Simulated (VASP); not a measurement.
# PW2 (P4_2/mnm) in VASP: relaxation of cell and atoms with PBE

Aim: the relaxation of cell and atoms of PW2 with PBE.

Program: VASP 6.6.1. These are calculated values, not measurements. Logs are shortened: lines on timing, memory, paths and dates and some standing lists are left out, and cuts for length are marked.

### 1 The cell of the first run

Symmetry: P4_2/mnm, No. 136, tetragonal system. Conventional cell: a = 5.569 Å, b = 5.569 Å, c = 3.312 Å, α = 90.00°, β = 90.00°, γ = 90.00°. Within 3.1 Å of P (site symmetry mmm) lie 6 W at 2.31 to 2.32 Å. Within 3.1 Å of W (site symmetry m2m) lie 3 P at 2.31 to 2.32 Å.

### 2 Relaxation of cell and atoms, PBE

INCAR

```
SYSTEM = PW2
PREC     = Accurate       ! precision mode
ENCUT    = 600            ! plane-wave cutoff, eV
EDIFF    = 1E-7           ! SCF threshold, eV
ISMEAR   = 0              ! smearing method
SIGMA    = 0.1            ! smearing width, eV
LREAL    = .FALSE.        ! projectors in reciprocal space
LASPH    = .TRUE.         ! aspherical terms in the spheres
NELM     = 80             ! most SCF steps
ALGO     = Fast           ! electronic algorithm
ISIF     = 3              ! what is computed and relaxed
LWAVE    = .FALSE.        ! write WAVECAR
LCHARG   = .FALSE.        ! write CHGCAR
GGA      = PE             ! functional
IBRION   = 2              ! ionic algorithm
NSW      = 100            ! ionic steps
EDIFFG   = -0.01          ! ionic threshold
```

KPOINTS

```
Automatic mesh
0
G
  6 6 10
  0 0 0
```

POSCAR

```
PW2
1.0
    5.5692572799      0.0000000000      0.0000000000
    0.0000000000      5.5692572799      0.0000000000
    0.0000000000      0.0000000000      3.3118803483
P W
2 4
Direct
    0.0000000000      0.0000000000      0.0000000000
    0.5000000000      0.5000000000      0.5000000000
    0.2948898093      0.2948898093      0.0000000000
    0.2051101907      0.7948898093      0.5000000000
    0.7051101907      0.7051101907      0.0000000000
    0.7948898093      0.2051101907      0.5000000000
```

Potentials or basis: VASP PAW PBE potentials, release 64 (P, W_sv).

The run is started by

```bash
$ cat potpaw_PBE.64/P/POTCAR potpaw_PBE.64/W_sv/POTCAR > POTCAR
$ mpirun -np 1 vasp_std > vasp.out
```

OUTCAR:

```text
SYSTEM = PW2
   PREC = Accurate
   ENCUT = 600
   EDIFF = 1E-7
   ISMEAR = 0
   LREAL = .FALSE.
   LASPH = .TRUE.
   NELM = 80
   ISIF = 3
   GGA = PE
   IBRION = 2
   NSW = 100
   EDIFFG = -0.01

 ion  position               nearest neighbor table
   1  0.000  0.000  0.000-   4 2.31   6 2.31   4 2.31   6 2.31   5 2.32   3 2.32
   2  0.500  0.500  0.500-   3 2.31   5 2.31   3 2.31   5 2.31   4 2.32   6 2.32
   3  0.295  0.295  0.000-   2 2.31   2 2.31   1 2.32   5 3.23   6 3.28   4 3.28   4 3.28   6 3.28
                             4 3.28   4 3.28   6 3.28   6 3.28
   4  0.205  0.795  0.500-   1 2.31   1 2.31   2 2.32   6 3.23   3 3.28   5 3.28   3 3.28   5 3.28
                             3 3.28   3 3.28   5 3.28   5 3.28
   5  0.705  0.705  0.000-   2 2.31   2 2.31   1 2.32   3 3.23   6 3.28   4 3.28   4 3.28   6 3.28
                             6 3.28   6 3.28   4 3.28   4 3.28
   6  0.795  0.205  0.500-   1 2.31   1 2.31   2 2.32   4 3.23   5 3.28   3 3.28   3 3.28   5 3.28
                             5 3.28   5 3.28   3 3.28   3 3.28

  LATTYP: Found a simple tetragonal cell.
 ALAT       =     5.5692572799
 C/A-ratio  =     0.5946718174

  Lattice vectors:

 A1 = (   5.5692572799,   0.0000000000,   0.0000000000)
 A2 = (   0.0000000000,   5.5692572799,   0.0000000000)
 A3 = (   0.0000000000,   0.0000000000,   3.3118803483)

Analysis of symmetry for initial positions (statically):
=====================================================================
 Subroutine PRICEL returns:
 Original cell was already a primitive cell.

 Routine SETGRP: Setting up the symmetry group for a
 simple tetragonal supercell.

 Subroutine GETGRP returns: Found 16 space group operations
 (whereof  8 operations were pure point group operations)
 out of a pool of 16 trial point group operations.

The static configuration has the point symmetry D_2h.
 The point group associated with its full space group is D_4h.

Analysis of symmetry for dynamics (positions and initial velocities):
=====================================================================
 Subroutine PRICEL returns:
 Original cell was already a primitive cell.

 Routine SETGRP: Setting up the symmetry group for a
 simple tetragonal supercell.

 Subroutine GETGRP returns: Found 16 space group operations
 (whereof  8 operations were pure point group operations)
 out of a pool of 16 trial point group operations.

The dynamic configuration has the point symmetry D_2h.
 The point group associated with its full space group is D_4h.

 Subroutine INISYM returns: Found 16 space group operations
 (whereof  8 operations are pure point group operations),
[... 116 lines left out ...]
   NUPDOWN=      -1.0000    fix difference up-down
   EMIN   =  10.00;   EMAX   =-10.00  energy-range for DOS
   EFERMI =   0.00;   METHOD = LEGACY
   ISMEAR =     0;   SIGMA  =   0.10  broadening in eV -4-tet -1-fermi 0-gaus
   EFERMI_NEDOS =   21; number of points for ismear=-14 and -15
   IALGO  =     68    algorithm
   IMIX   =      4    mixing-type and parameters
     AMIX     =   0.40;   BMIX     =  1.00
     AMIX_MAG =   1.60;   BMIX_MAG =  1.00
  volume/ion in A,a.u.               =      17.12       115.54
  Fermi-wavevector in a.u.,A,eV,Ry     =   1.412645  2.669512 27.151327  1.995566
  Thomas-Fermi vector in A             =   2.534372
   LORBIT       =      0    0 simple, 1 ext, 2 COOP (PROOUT), +10 PAW based schemes
   GGA     = PE    functional components
   LHFCALC =     F    Hartree Fock is set to
   AEXX    =    0.0000 exact exchange contribution
   IVDW    =     0    specifies the selected vdW correction
   LEPSILON=     F    determine dielectric tensor
   LRPA    =     F    only Hartree local field effects (RPA)
 conjugate gradient relaxation of ions
 non-spin polarized calculation
 RMM-DIIS sequential band-by-band and
 Gauss-broadening in eV      SIGMA  =   0.10
  energy-cutoff  :      600.00
  volume of cell :      102.72
 maximum number of plane-waves:      3462
 NGX is ok and might be reduce to    48

--------------------------------------- Ionic step        1  -------------------------------------------

 number of electron      65.9999998 magnetization

 Free energy of the ion-electron system (eV)
  ---------------------------------------------------
  ext. energy  EPLUGINS =         0.00000000
  ---------------------------------------------------
  free energy    TOTEN  =       -57.88823388 eV

  energy without entropy =      -57.85087007  energy(sigma->0) =      -57.86955197

------------------------ aborting loop because EDIFF is reached ----------------------------------------

  FORCE on cell =-STRESS in cart. coord.  units (eV):
  Direction    XX          YY          ZZ          XY          YZ          ZX
  --------------------------------------------------------------------------------------
  -------------------------------------------------------------------------------------
  Total        0.0646888      0.0646888     -0.2812598     -0.0000000      0.0000000      0.0000000
  in kB        1.0089520      1.0089520     -4.3868115     -0.0000000      0.0000000      0.0000000
  external PRESSURE =      -0.7896359 kB  Pullay stress =       0.0000000 kB
[... 147 lines left out ...]
--------------------------------------- Ionic step        5  -------------------------------------------

 number of electron      65.9999998 magnetization

 Free energy of the ion-electron system (eV)
  ---------------------------------------------------
  ext. energy  EPLUGINS =         0.00000000
  ---------------------------------------------------
  free energy    TOTEN  =       -57.88870478 eV

  energy without entropy =      -57.85178993  energy(sigma->0) =      -57.87024735

 E-fermi :   9.4454     XC(G=0): -12.1872

 val. band max:        9.4383706939   @ k =   0.3333   0.0000   0.4000
 cond. band min:       9.4557765112   @ k =   0.3333   0.3333   0.3000
 fundamental gap:      0.0174058173
 Fermi energy:         9.4453575628

 k-point     1 :       0.0000    0.0000    0.0000
  band No.  band energies     occupation
      1     -64.9249      2.00000
      2     -64.9100      2.00000
      3     -64.9100      2.00000
      4     -64.9033      2.00000
      5     -29.4952      2.00000
      6     -29.2664      2.00000
[... 997 lines left out ...]
     38      10.4379      0.00000
     39      11.9459      0.00000

 [... further k-points ...]

------------------------ aborting loop because EDIFF is reached ----------------------------------------

  FORCE on cell =-STRESS in cart. coord.  units (eV):
  Direction    XX          YY          ZZ          XY          YZ          ZX
  --------------------------------------------------------------------------------------
  -------------------------------------------------------------------------------------
  Total        0.0106745      0.0106745     -0.0266415     -0.0000000      0.0000000      0.0000000
  in kB        0.1664991      0.1664991     -0.4155506     -0.0000000      0.0000000      0.0000000
  external PRESSURE =      -0.0275175 kB  Pullay stress =       0.0000000 kB
[... 21 lines left out ...]
  FREE ENERGIE OF THE ION-ELECTRON SYSTEM (eV)
  ---------------------------------------------------
  free  energy   TOTEN  =       -57.8887047765 eV

  energy  without entropy=      -57.8517899273  energy(sigma->0) =      -57.87024735

 reached required accuracy - stopping structural energy minimisation
```

It took 35 min on 1 thread of Oxide Virtual Turin-like, shared host; peak memory 0.38 GiB.

Results:

- Free energy: -57.8887 eV
- Energy gained by relaxing: 0.1 meV/atom
- Ionic steps: 5
- Pressure after relaxing: 0.0 GPa
- Largest force after relaxing: 0.009 eV/Å
- Band gap on the k mesh: zero (bands 33 and 34 overlap by 1.35 eV)

Forces on the atoms (eV/Å):
```
P    0.000  0.000  0.000
P    0.000  0.000  0.000
W   -0.006 -0.006  0.000
W    0.006 -0.006  0.000
W    0.006  0.006  0.000
W   -0.006  0.006  0.000
```

Step by step:
```tsv
step	energy change (eV)	largest force (eV/Å)	pressure (GPa)	volume (Å³)
1	0.0000	0.0438	-0.08	102.72
2	-0.0004	0.0185	0.24	102.60
3	-0.0004	0.0032	0.17	102.63
4	-0.0003	0.0163	-0.27	102.85
5	-0.0005	0.0086	0.00	102.72
```

Final structure:
```
P W
1.0
     5.57418    0.00000    0.00000
     0.00000    5.57418    0.00000
     0.00000    0.00000    3.30585
P W
2 4
Direct
  0.00000 0.00000 0.00000
  0.50000 0.50000 0.50000
  0.29512 0.29512 0.00000
  0.20488 0.79512 0.50000
  0.70488 0.70488 0.00000
  0.79512 0.20488 0.50000
```

Caveat: spin-orbit coupling is left out, which moves the levels of the heavy elements.
